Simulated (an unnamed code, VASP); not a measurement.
# Co: VASP beside the unnamed code

INCAR

```
ALGO     = Normal         # electronic algorithm
EDIFF    = 1E-6           # SCF threshold, eV
ENCUT    = 600            # plane-wave cutoff, eV
GGA      = CA             # functional
GGA_COMPAT= F            
ISIF     = 2              # what is computed and relaxed
ISMEAR   = -1             # smearing method
LASPH    = T              # aspherical terms in the spheres
LCHARG   = F              # write CHGCAR
LREAL    = F              # projectors in reciprocal space
LWAVE    = F              # write WAVECAR
NBANDS   = 20             # bands
NELM     = 120            # most SCF steps
PREC     = Accurate       # precision mode
SIGMA    = 0.1            # smearing width, eV
```

File KPOINTS:

```
k-points
0
Gamma
  11 11 15
```

File POSCAR:

```
Co
1.0
    3.9634931307      0.0000000000      0.0000000000
   -1.9817465654      3.4324857389      0.0000000000
    0.0000000000      0.0000000000      2.4264302084
Co
3
Direct
    0.0000000000      0.0000000000      0.0000000000
    0.3333333333      0.6666666667      0.5000000000
    0.6666666667      0.3333333333      0.5000000000
```

Input for the unnamed code:

```yaml
crystal:
  lattice:
    - [3.9634931307, 0.0, 0.0]
    - [-1.9817465654, 3.4324857389, 0.0]
    - [0.0, 0.0, 2.4264302084]
  atoms:
    - { symbol: Co, position: [0.0, 0.0, 0.0] }
    - { symbol: Co, position: [0.3333333333, 0.6666666667, 0.5] }
    - { symbol: Co, position: [0.6666666667, 0.3333333333, 0.5] }
hamiltonian:
  xc: lda
  pseudopotentials:
    kind: paw
    paw:
      Co: "pseudopotentials/Co.paw"
basis:
  ecutwfc: 420
  fft_grid_basis: typed
kpoints:
  mp_grid: { grid: [11, 11, 15], shift: [0, 0, 0] }
magnetization:
  spin_polarized: false
scf:
  occupations: { method: fermi_dirac, width: 0.1 }
  lower_state_search: "off"
output:
  stress: true
  write_density: true
  write_potential: true
  elf: true
  volumetric_format: npy
```

Alike in both runs: task single point; functional LDA; k mesh 11 × 11 × 15; occupations fermi-dirac, width 0.1 eV; no spin polarisation.

```csv
,VASP,unnamed code
version,VASP 6.6.1,unnamed code
potentials or method,"VASP PAW LDA potentials, release 64 (Co), cutoff 600 eV","plane waves (420 eV) with PAW, scalar-relativistic"
valence electrons in the cell,27,51
```

VASP gave:

| Quantity | Value |
| --- | --- |
| pressure (GPa) | -25.8 |
| traceless stress, the component that is largest in VASP (GPa) | 1.28 |

Question: Estimate the unnamed code's values.

Answer: Pressure (GPa): -25.7; traceless stress, the component that is largest in VASP (GPa): 1.34.

LDA's correlation is that of Perdew and Zunger in VASP and of Perdew and Wang (1992) in the unnamed code. VASP's potentials hold 27 valence electrons a cell and the unnamed code's 51, so a difference there can come from the potentials and not from the codes.

Run times:

- unnamed code: 3.8 s of wall time on 2 threads of an Arm Neoverse V2.

Each time is that of a single run on a host shared with other jobs, which can slow it. A run may also have computed things that aren't shown. The unnamed code was a development build. These times show the scale of the cost.
